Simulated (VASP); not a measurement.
Write the native input for VASP 6.6.1 that does the following.

- Task: single point
- Functional: PBE
- Dispersion: D3(BJ)
- Potentials or basis: VASP PAW PBE potentials, release 64 (Si)
- Cutoff: 520 eV
- k mesh: 2 × 2 × 2
- Occupations: fermi-dirac, width 0.3 eV
- Spin: no spin polarisation
- Dipole correction: no
- Further INCAR settings: LREAL = Auto; ALGO = Normal; EDIFF = 1e-07; NBANDS = 46

The structure of Si lies in POSCAR:

```
Si
1.0
    0.0000000000      5.5570370000      5.5570370000
    5.5570370000      0.0000000000      5.5570370000
    5.5570370000      5.5570370000      0.0000000000
Si
16
Direct
   -0.0106891496      0.0505485207      0.0180851774
    0.1898313796      0.3440502556     -0.1039762737
    0.0553982275      0.1723490414      0.4037493362
    0.2378965625     -0.0328052522      0.6276006440
   -0.0910737143      0.6462076823     -0.1057577986
    0.1086820189      0.6119538164      0.0840285929
   -0.0159257532      0.4307151455      0.5120354606
    0.0010167289      0.7572110821      0.4800309949
    0.5562586681     -0.1731948159      0.0671131036
    0.6378309160      0.0349196883      0.2069538137
    0.6505895138      0.0143151827      0.5077076147
    0.6873807031      0.1862863249      0.7044941396
    0.4846827545      0.4360957107     -0.1348740345
    0.5005185317      0.4498620398      0.2530125317
    0.4016528952      0.6526319692      0.4452552682
    0.5496454315      0.7256924868      0.5688643066
```

One way to write it, as run:

INCAR

```
PREC = Accurate
ENCUT = 520
EDIFF = 1E-7
ISMEAR = -1
SIGMA = 0.3
LREAL = Auto
LASPH = T
NELM = 80
ALGO = Normal
ISIF = 2
LWAVE = F
LCHARG = F
GGA = PE
IVDW = 12
NBANDS = 46
```

KPOINTS

```
regular mesh
0
Gamma
  2 2 2
```

Potentials or basis: VASP PAW PBE potentials, release 64 (Si).

Launch:

```sh
$ cat potpaw_PBE.64/Si/POTCAR > POTCAR
$ mpirun -np 1 vasp_std > vasp.out
```

Results of the run:

* Pressure: -3.2 GPa
* Largest force: 2.573 eV/Å
* Band gap on the k mesh: zero (bands 32 and 33 overlap by 0.31 eV)
* Dispersion energy per atom: -0.363 eV

Caveat: the k points lie up to 0.49 Å⁻¹ apart; the atoms stand as in a frame of molecular dynamics; so wide a smearing shifts energies and pressures; semilocal functionals underestimate gaps, and a narrow one can read as zero; forces of over 1 eV/Å act on the atoms, so gaps and moduli don't describe the material at rest.

Wall time 3.3 min on 1 thread of Intel(R) Xeon(R) Platinum 8259CL CPU @ 2.50GHz (Skylake/Cascade Lake), on a shared host, peak memory 0.46 GiB.
